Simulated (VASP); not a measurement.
A run of VASP 6.6.1 is set up as follows.

INCAR

```
SYSTEM = Al2O3
PREC = Accurate
ENCUT = 600
EDIFF = 1E-6
ISMEAR = 0
SIGMA = 0.05
LREAL = .FALSE.
LASPH = .TRUE.
NELM = 120
ALGO = Normal
ISIF = 2
LWAVE = .FALSE.
LCHARG = .FALSE.
GGA = CA
NBANDS = 20
GGA_COMPAT = .FALSE.
```

File KPOINTS:

```
Automatic mesh
0
G
  9 9 9
  0 0 0
```

Contents of POSCAR:

```
Al2O3
1.0
    1.4941747454      0.8626621915      5.7167945510
   -1.4941747454      0.8626621915      5.7167945510
    0.0000000000     -1.7253243830      5.7167945510
Al O
2 3
Direct
    0.8070154958      0.7494586402      0.8645723514
    0.3066487047      0.3586385866      0.2546588228
    0.9718583437      1.0206597515      0.9230569359
    0.4179022299      0.4015314332      0.4342730266
    0.1935742059      0.1705320262      0.2166163856
```

Potentials or basis: VASP PAW LDA potentials, release 64 (Al, O).

Launch:

```console
$ cat potpaw_LDA.64/Al/POTCAR potpaw_LDA.64/O/POTCAR > POTCAR
$ mpirun -np 1 vasp_std > vasp.out
```

Q: Predict the pressure.

A: 1.7 GPa.

Q: Estimate the largest force.

A: 0.976 eV/Å.

Q: What does it give for the band gap on the k mesh?

A: 4.24 eV.

Stress tensor (GPa, compression positive):
```
-1.59  1.76  1.42
 1.76  4.36 -0.21
 1.42 -0.21  2.36
```

Caveat: the cell differs from its parent crystal (atoms displaced along a vibrational mode); an odd mesh through Γ misses points on the zone boundary, where band edges can lie.

Time and hardware: the LDA single point behind this (5 atoms in its input) needed 24 min of wall time on one MPI rank of Intel Xeon 8259CL. The host was shared, so the time is rough.
